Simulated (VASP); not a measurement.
# ZnOs2 (P6/mmm) in VASP: a series of runs

Runs on ZnOs2. Level: PBE. Tasks: single point, relaxation of cell and atoms.

Program: VASP 6.6.1. These are calculated values, not measurements. Logs are shortened: lines on timing, memory, paths and dates and some standing lists are left out, and cuts for length are marked.

## 1. The cell of the first run

The structure is hexagonal, space group P6/mmm (No. 191). Conventional cell: a = 4.367 Å, b = 4.367 Å, c = 2.695 Å, α = 90.00°, β = 90.00°, γ = 120.00°. Within 3.6 Å of Zn (site symmetry 6/mmm) lie 2 Zn at 2.69 Å and 12 Os at 2.86 Å. Within 3.3 Å of Os (site symmetry -6m2) lie 5 Os at 2.52 to 2.69 Å and 6 Zn at 2.86 Å.

## 2. Single point, PBE

Contents of INCAR:

```
SYSTEM = ZnOs2
ALGO = Fast ; EDIFF = 1E-6
ENCUT = 520 ; GGA = PE
ISIF = 2 ; ISMEAR = 0
LASPH = .True. ; LCHARG = .True.
LELF = .True. ; LREAL = .False.
LVHAR = .True. ; LWAVE = .False.
NBANDS = 21 ; NELM = 60
PREC = Accurate ; SIGMA = 0.1
```

Contents of KPOINTS:

```
k-points
0
Gamma
  12 12 18
  0 0 0
```

Contents of POSCAR:

```
ZnOs2
1.0
    4.3673192565      0.0000000000      0.0000000000
   -2.1836596282      3.7822094226      0.0000000000
    0.0000000000      0.0000000000      2.6946023885
Zn Os
1 2
Direct
    0.0000000000      0.0000000000      0.0000000000
    0.3333333333      0.6666666667      0.5000000000
    0.6666666667      0.3333333333      0.5000000000
```

Potentials or basis: VASP PAW PBE potentials, release 64 (Zn, Os).

Launch:

```sh
cat potpaw_PBE.64/Zn/POTCAR potpaw_PBE.64/Os/POTCAR > POTCAR
mpirun -np 1 vasp_std > vasp.out
```

OUTCAR:

```text
SYSTEM = ZnOs2
   EDIFF = 1E-6
   ENCUT = 520
   GGA = PE
   ISIF = 2
   ISMEAR = 0
   LASPH = .True.
   LREAL = .False.
   NELM = 60
   PREC = Accurate

 ion  position               nearest neighbor table
   1  0.000  0.000  0.000-   2 2.86   3 2.86   2 2.86   3 2.86   3 2.86   3 2.86   2 2.86   2 2.86
                             3 2.86   3 2.86   2 2.86   2 2.86
   2  0.333  0.667  0.500-   3 2.52   3 2.52   3 2.52   1 2.86   1 2.86   1 2.86   1 2.86   1 2.86
                             1 2.86
   3  0.667  0.333  0.500-   2 2.52   2 2.52   2 2.52   1 2.86   1 2.86   1 2.86   1 2.86   1 2.86
                             1 2.86

  LATTYP: Found a hexagonal cell.
 ALAT       =     4.3673192565
 C/A-ratio  =     0.6169923082

  Lattice vectors:

 A1 = (   4.3673192565,   0.0000000000,   0.0000000000)
 A2 = (  -2.1836596282,   3.7822094226,   0.0000000000)
 A3 = (   0.0000000000,   0.0000000000,   2.6946023885)

Analysis of symmetry for initial positions (statically):
=====================================================================
 Subroutine PRICEL returns:
 Original cell was already a primitive cell.

 Routine SETGRP: Setting up the symmetry group for a
 hexagonal supercell.

 Subroutine GETGRP returns: Found 24 space group operations
 (whereof 24 operations were pure point group operations)
 out of a pool of 24 trial point group operations.

The static configuration has the point symmetry D_6h.

Analysis of symmetry for dynamics (positions and initial velocities):
=====================================================================
 Subroutine PRICEL returns:
 Original cell was already a primitive cell.

 Routine SETGRP: Setting up the symmetry group for a
 hexagonal supercell.

 Subroutine GETGRP returns: Found 24 space group operations
 (whereof 24 operations were pure point group operations)
 out of a pool of 24 trial point group operations.

The dynamic configuration has the point symmetry D_6h.

 Subroutine INISYM returns: Found 24 space group operations
 (whereof 24 operations are pure point group operations),
 and found     1 'primitive' translations

----------------------------------------------------------------------------------------

                                     Primitive cell

  volume of cell :      44.5098

  direct lattice vectors                    reciprocal lattice vectors
     4.367319257  0.000000000  0.000000000     0.228973414  0.132197862  0.000000000
    -2.183659628  3.782209423  0.000000000     0.000000000  0.264395724  0.000000000
     0.000000000  0.000000000  2.694602388     0.000000000  0.000000000  0.371112267

  length of vectors
     4.367319257  4.367319257  2.694602388     0.264395724  0.264395724  0.371112267

  position of ions in fractional coordinates (direct lattice)
     0.000000000  0.000000000  0.000000000
     0.333333333  0.666666667  0.500000000
     0.666666667  0.333333333  0.500000000

  ion indices of the primitive-cell ions
   primitive index   ion index
                 1           1
                 2           2
                 3           3

----------------------------------------------------------------------------------------

 KPOINTS: k-points

Automatic generation of k-mesh.
 Grid dimensions read from file:
 generate k-points for:   12   12   18

 Generating k-lattice:

  Cartesian coordinates                     Fractional coordinates (reciprocal lattice)
     0.019081118  0.011016489  0.000000000     0.083333333  0.000000000  0.000000000
     0.000000000  0.022032977  0.000000000     0.000000000  0.083333333  0.000000000
     0.000000000  0.000000000  0.020617348     0.000000000  0.000000000  0.055555556

  Length of vectors
     0.022032977  0.022032977  0.020617348

  Shift w.r.t. Gamma in fractional coordinates (k-lattice)
     0.000000000  0.000000000  0.000000000

 Subroutine IBZKPT returns following result:
 ===========================================

 Found    190 irreducible k-points:

 Following reciprocal coordinates:
            Coordinates               Weight
  0.000000  0.000000  0.000000      1.000000
  0.083333  0.000000  0.000000      6.000000
  0.166667  0.000000  0.000000      6.000000
  0.250000  0.000000  0.000000      6.000000
  0.333333  0.000000  0.000000      6.000000
  0.416667  0.000000  0.000000      6.000000
[... 16 lines left out ...]
  0.250000  0.000000  0.055556     12.000000
  0.333333  0.000000  0.055556     12.000000
 [... further k-points ...]
   k-points           NKPTS =    190   k-points in BZ     NKDIM =    190   number of bands    NBANDS=     21
   number of dos      NEDOS =    301   number of ions     NIONS =      3
   total plane-waves  NPLWV =  20480
   dimension x,y,z NGX =    32 NGY =   32 NGZ =   20
   dimension x,y,z NGXF=    64 NGYF=   64 NGZF=   40
   ions per type =               1   2
   NGX,Y,Z   is equivalent  to a cutoff of  12.18, 12.18, 12.34 a.u.
   NGXF,Y,Z  is equivalent  to a cutoff of  24.36, 24.36, 24.68 a.u.
 SYSTEM =  ZnOs2
   PREC   = accura    normal or accurate (medium, high low for compatibility)
   ISTART =      0    job   : 0-new  1-cont  2-samecut
   ICHARG =      2    charge: 1-file 2-atom 10-const
   ISPIN  =      1    spin polarized calculation?
   LNONCOLLINEAR =      F non collinear calculations
   LSORBIT =      F    spin-orbit coupling
   LASPH  =      T    aspherical Exc in radial PAW
   ENCUT  =  520.0 eV  38.22 Ry    6.18 a.u.   8.12  8.12  5.01*2*pi/ulx,y,z
   NELM   =     60;   NELMIN=  2; NELMDL= -5     # of ELM steps
   EDIFF  = 0.1E-05   stopping-criterion for ELM
   LREAL  =      F    real-space projection
   EDIFFG = 0.1E-04   stopping-criterion for IOM
   NSW    =      0    number of steps for IOM
   IBRION =     -1    ionic relax: 0-MD 1-quasi-New 2-CG
   NFREE  =      0    steps in history (QN), initial steepest desc. (CG)
   ISIF   =      2    stress and relaxation
   ISYM   =      2    0-nonsym 1-usesym 2-fastsym
   POTIM  = 0.5000    time-step for ionic-motion
   TEBEG  =    0.0;   TEEND  =   0.0 temperature during run
   PSTRESS=    0.0 pullay stress
   NELECT =      28.0000    total number of electrons
   NUPDOWN=      -1.0000    fix difference up-down
   EMIN   =  10.00;   EMAX   =-10.00  energy-range for DOS
   EFERMI =   0.00;   METHOD = LEGACY
   ISMEAR =     0;   SIGMA  =   0.10  broadening in eV -4-tet -1-fermi 0-gaus
   EFERMI_NEDOS =   21; number of points for ismear=-14 and -15
   IALGO  =     68    algorithm
   IMIX   =      4    mixing-type and parameters
     AMIX     =   0.40;   BMIX     =  1.00
     AMIX_MAG =   1.60;   BMIX_MAG =  1.00
  volume/ion in A,a.u.               =      14.84       100.12
  Fermi-wavevector in a.u.,A,eV,Ry     =   1.402735  2.650786 26.771731  1.967667
  Thomas-Fermi vector in A             =   2.525467
   LORBIT       =      0    0 simple, 1 ext, 2 COOP (PROOUT), +10 PAW based schemes
   GGA     = PE    functional components
   LHFCALC =     F    Hartree Fock is set to
   AEXX    =    0.0000 exact exchange contribution
   IVDW    =     0    specifies the selected vdW correction
   LEPSILON=     F    determine dielectric tensor
   LRPA    =     F    only Hartree local field effects (RPA)
 non-spin polarized calculation
 RMM-DIIS sequential band-by-band and
 Gauss-broadening in eV      SIGMA  =   0.10
  energy-cutoff  :      520.00
  volume of cell :       44.51
 maximum number of plane-waves:      1222
   NGX = 17   NGY = 17   NGZ = 11

 number of electron      28.0000023 magnetization

 Free energy of the ion-electron system (eV)
  ---------------------------------------------------
  ext. energy  EPLUGINS =         0.00000000
  ---------------------------------------------------
  free energy    TOTEN  =       -22.21309331 eV

  energy without entropy =      -22.20265703  energy(sigma->0) =      -22.20787517

 E-fermi :   6.6631     XC(G=0): -13.0312

 val. band max:        6.6591563638   @ k =   0.3333   0.0833   0.2222
 cond. band min:       6.6877127732   @ k =   0.4167   0.0833   0.1111
 fundamental gap:      0.0285564094
 Fermi energy:         6.6631096916

 k-point     1 :       0.0000    0.0000    0.0000
  band No.  band energies     occupation
      1      -3.6585      2.00000
      2      -1.1125      2.00000
      3      -0.5719      2.00000
      4      -0.5719      2.00000
      5      -0.2724      2.00000
      6      -0.2724      2.00000
[... 13 lines left out ...]
     20      14.1095      0.00000
     21      14.1096      0.00000

 k-point     2 :       0.0833    0.0000    0.0000
  band No.  band energies     occupation
      1      -3.5612      2.00000
      2      -1.1070      2.00000
      3      -0.5935      2.00000
      4      -0.5732      2.00000
      5      -0.2740      2.00000
      6      -0.2723      2.00000
[... 13 lines left out ...]
     20      14.5068      0.00000
     21      14.6634      0.00000

 k-point     3 :       0.1667    0.0000    0.0000
  band No.  band energies     occupation
      1      -3.2752      2.00000
      2      -1.0954      2.00000
      3      -0.6558      2.00000
      4      -0.5753      2.00000
      5      -0.2785      2.00000
      6      -0.2714      2.00000
[... 13 lines left out ...]
     20      14.8972      0.00000
     21      15.7316      0.00000

 k-point     4 :       0.2500    0.0000    0.0000
  band No.  band energies     occupation
      1      -2.8200      2.00000
      2      -1.0930      2.00000
      3      -0.7439      2.00000
      4      -0.5749      2.00000
      5      -0.2845      2.00000
      6      -0.2692      2.00000
[... 13 lines left out ...]
     20      15.3177      0.00000
     21      16.9484      0.00000

 k-point     5 :       0.3333    0.0000    0.0000
  band No.  band energies     occupation
      1      -2.2366      2.00000
      2      -1.1207      2.00000
      3      -0.8148      2.00000
      4      -0.5708      2.00000
      5      -0.2905      2.00000
      6      -0.2657      2.00000
[... 13 lines left out ...]
     20      16.1259      0.00000
     21      18.2300      0.00000

 k-point     6 :       0.4167    0.0000    0.0000
  band No.  band energies     occupation
      1      -1.6314      2.00000
      2      -1.1478      2.00000
      3      -0.8168      2.00000
      4      -0.5653      2.00000
      5      -0.2949      2.00000
      6      -0.2623      2.00000
[... 13 lines left out ...]
     20      17.3785      0.00000
     21      19.5035      0.00000

 k-point     7 :       0.5000    0.0000    0.0000
  band No.  band energies     occupation
      1      -1.3815      2.00000
      2      -1.0763      2.00000
      3      -0.6638      2.00000
      4      -0.5628      2.00000
      5      -0.3848      2.00000
      6      -0.2966      2.00000
[... 13 lines left out ...]
     20      18.4352      0.00000
     21      19.3865      0.00000
[... 291 lines left out ...]
      1      -3.5781      2.00000
      2      -1.0819      2.00000
      3      -0.5770      2.00000
      4      -0.5770      2.00000
      5      -0.3022      2.00000
      6      -0.3022      2.00000
[... 13 lines left out ...]
     20      14.1774      0.00000
     21      14.1774      0.00000

 k-point    21 :       0.0833    0.0000    0.0556
  band No.  band energies     occupation
      1      -3.4811      2.00000
      2      -1.0765      2.00000
      3      -0.5975      2.00000
      4      -0.5781      2.00000
      5      -0.3027      2.00000
      6      -0.3019      2.00000
[... 13 lines left out ...]
     20      14.5733      0.00000
     21      14.7458      0.00000

 k-point    22 :       0.1667    0.0000    0.0556
  band No.  band energies     occupation
      1      -3.1962      2.00000
      2      -1.0650      2.00000
      3      -0.6560      2.00000
      4      -0.5794      2.00000
      5      -0.3047      2.00000
      6      -0.3008      2.00000
[... 13 lines left out ...]
     20      14.9372      0.00000
     21      15.8167      0.00000

 k-point    23 :       0.2500    0.0000    0.0556
  band No.  band energies     occupation
      1      -2.7433      2.00000
      2      -1.0628      2.00000
      3      -0.7372      2.00000
      4      -0.5773      2.00000
      5      -0.3083      2.00000
      6      -0.2986      2.00000
[... 13 lines left out ...]
     20      15.3549      0.00000
     21      17.0283      0.00000

 k-point    24 :       0.3333    0.0000    0.0556
  band No.  band energies     occupation
      1      -2.1636      2.00000
      2      -1.0908      2.00000
      3      -0.7995      2.00000
      4      -0.5710      2.00000
      5      -0.3131      2.00000
      6      -0.2960      2.00000
[... 13 lines left out ...]
     20      16.1789      0.00000
     21      18.3070      0.00000

 [... further k-points ...]

------------------------ aborting loop because EDIFF is reached ----------------------------------------

  FORCE on cell =-STRESS in cart. coord.  units (eV):
  Direction    XX          YY          ZZ          XY          YZ          ZX
  --------------------------------------------------------------------------------------
  -------------------------------------------------------------------------------------
  Total       -0.0160081     -0.0160081      0.0779561     -0.0000000     -0.0000000      0.0000000
  in kB       -0.5762281     -0.5762281      2.8061161     -0.0000000     -0.0000000      0.0000000
  external PRESSURE =       0.5512199 kB  Pullay stress =       0.0000000 kB

 VOLUME and BASIS-vectors are now :
 -----------------------------------------------------------------------------
  energy-cutoff  :      520.00
  volume of cell :       44.51
      direct lattice vectors                 reciprocal lattice vectors
     4.367319257  0.000000000  0.000000000     0.228973414  0.132197862  0.000000000
    -2.183659628  3.782209423  0.000000000     0.000000000  0.264395724  0.000000000
     0.000000000  0.000000000  2.694602388     0.000000000  0.000000000  0.371112267

 POSITION                                       TOTAL-FORCE (eV/Angst)
 -----------------------------------------------------------------------------------
      0.00000      0.00000      0.00000         0.000000      0.000000      0.000000
     -0.00000      2.52147      1.34730         0.000000      0.000000      0.000000
      2.18366      1.26074      1.34730        -0.000000      0.000000      0.000000
 -----------------------------------------------------------------------------------
    total drift:                                0.000000     -0.000000      0.000000

  FREE ENERGIE OF THE ION-ELECTRON SYSTEM (eV)
  ---------------------------------------------------
  free  energy   TOTEN  =       -22.2130933102 eV

  energy  without entropy=      -22.2026570332  energy(sigma->0) =      -22.20787517
```

Wall time 73 s (1 thread of Intel Xeon Platinum 8488C (Sapphire Rapids), shared host); peak memory 0.29 GiB.

What came out:

```
Free energy            : -22.2131 eV
Pressure               : 0.1 GPa
Band gap on the k mesh : zero (bands 14 and 15 overlap by 2.59 eV)
```

Levels at points of the mesh, in eV from the Fermi level:
| k point | band 12 | band 13 | band 14 | band 15 | band 16 | band 17 |
| --- | --- | --- | --- | --- | --- | --- |
| (0.00, 0.00, 0.00) | -2.76 | -0.82 | -0.82 | 1.46 | 1.46 | 2.83 |
| (0.50, 0.00, 0.00) | -1.01 | -0.77 | -0.63 | 0.58 | 0.88 | 1.58 |
| (0.00, 0.00, 0.50) | -1.94 | -1.94 | -1.57 | -1.57 | 3.27 | 3.78 |
| (0.50, 0.00, 0.50) | -2.16 | -0.65 | 1.02 | 2.38 | 2.56 | 3.55 |

Caveat: spin-orbit coupling is left out, which moves the levels of the heavy elements.

## 3. Relaxation of cell and atoms, PBE

Contents of INCAR:

```
ALGO     = Fast           # electronic algorithm
EDIFF    = 1E-6           # SCF threshold, eV
EDIFFG   = -0.01          # ionic threshold
ENCUT    = 600            # plane-wave cutoff, eV
GGA      = PE             # functional
IBRION   = 2              # ionic algorithm
ISIF     = 3              # what is computed and relaxed
ISMEAR   = 0              # smearing method
LASPH    = True           # aspherical terms in the spheres
LCHARG   = False          # write CHGCAR
LREAL    = False          # projectors in reciprocal space
LWAVE    = False          # write WAVECAR
NELM     = 60             # most SCF steps
NSW      = 100            # ionic steps
PREC     = Accurate       # precision mode
SIGMA    = 0.1            # smearing width, eV
```

Contents of KPOINTS:

```
k-points
0
Gamma
  12 12 18
```

Contents of POSCAR:

```
ZnOs2
1.0
    4.3748250514      0.0000000000      0.0000000000
   -2.1874125257      3.7887096316      0.0000000000
    0.0000000000      0.0000000000      2.6892680181
Zn Os
1 2
Direct
    0.0000000000      0.0000000000      0.0000000000
    0.3333333333      0.6666666667      0.5000000000
    0.6666666667      0.3333333333      0.5000000000
```

Potentials or basis: VASP PAW PBE potentials, release 64 (Zn, Os).

Launch:

```sh
cat potpaw_PBE.64/Zn/POTCAR potpaw_PBE.64/Os/POTCAR > POTCAR
mpirun -np 1 vasp_std > vasp.out
```

It took 6.7 min on 1 thread of Intel Xeon Platinum 8488C (Sapphire Rapids), shared host; peak memory 0.34 GiB.

The run converged. Its results:

```
Free energy                           : -22.2136 eV
Relaxed volume                        : 14.84 Å³/atom
Relaxed cell                          : a = 4.366 Å, b = 4.366 Å, c = 2.697 Å, α = 90.00°, β = 90.00°, γ = 120.00°
Space group after relaxing (to 0.1 Å) : P6/mmm (No. 191)
Energy gained by relaxing             : 0.2 meV/atom
Ionic steps                           : 5
Pressure after relaxing               : 0.0 GPa
Band gap on the k mesh                : zero (bands 14 and 15 overlap by 2.59 eV)
```

Step by step:
```csv
step,energy change (eV),largest force (eV/Å),pressure (GPa),volume (Å³)
1,0.0000,0.0000,-0.31,44.57
2,-0.0002,0.0000,0.90,44.39
3,-0.0007,0.0000,0.35,44.47
4,-0.0006,0.0000,-0.36,44.61
5,-0.0007,0.0000,0.00,44.52
```

Final structure:
```xyz
3
Lattice="4.3661 0.0000 0.0000 -2.1830 3.7811 0.0000 0.0000 0.0000 2.6969" Properties=species:S:1:pos:R:3 pbc="T T T"
Zn    0.0000    0.0000    0.0000
Os    0.0000    2.5208    1.3485
Os    2.1830    1.2604    1.3485
```

Levels at points of the mesh, in eV from the Fermi level:
```csv
k point,band 10,band 11,band 12,band 13,band 14,band 15,band 16,band 17,band 18
"(0.00, 0.00, 0.00)",-3.92,-2.76,-2.76,-0.83,-0.83,1.45,1.45,2.84,5.38
"(0.50, 0.00, 0.00)",-4.38,-3.78,-1.02,-0.76,-0.64,0.58,0.87,1.59,1.78
"(0.00, 0.00, 0.50)",-2.27,-2.27,-1.94,-1.94,-1.57,-1.57,3.26,3.77,7.91
"(0.50, 0.00, 0.50)",-3.40,-3.34,-2.16,-0.64,1.02,2.38,2.56,3.55,4.24
```

Caveat: spin-orbit coupling is left out, which moves the levels of the heavy elements.

The gap in the log of VASP goes by the Fermi energy; the results here count the filled bands.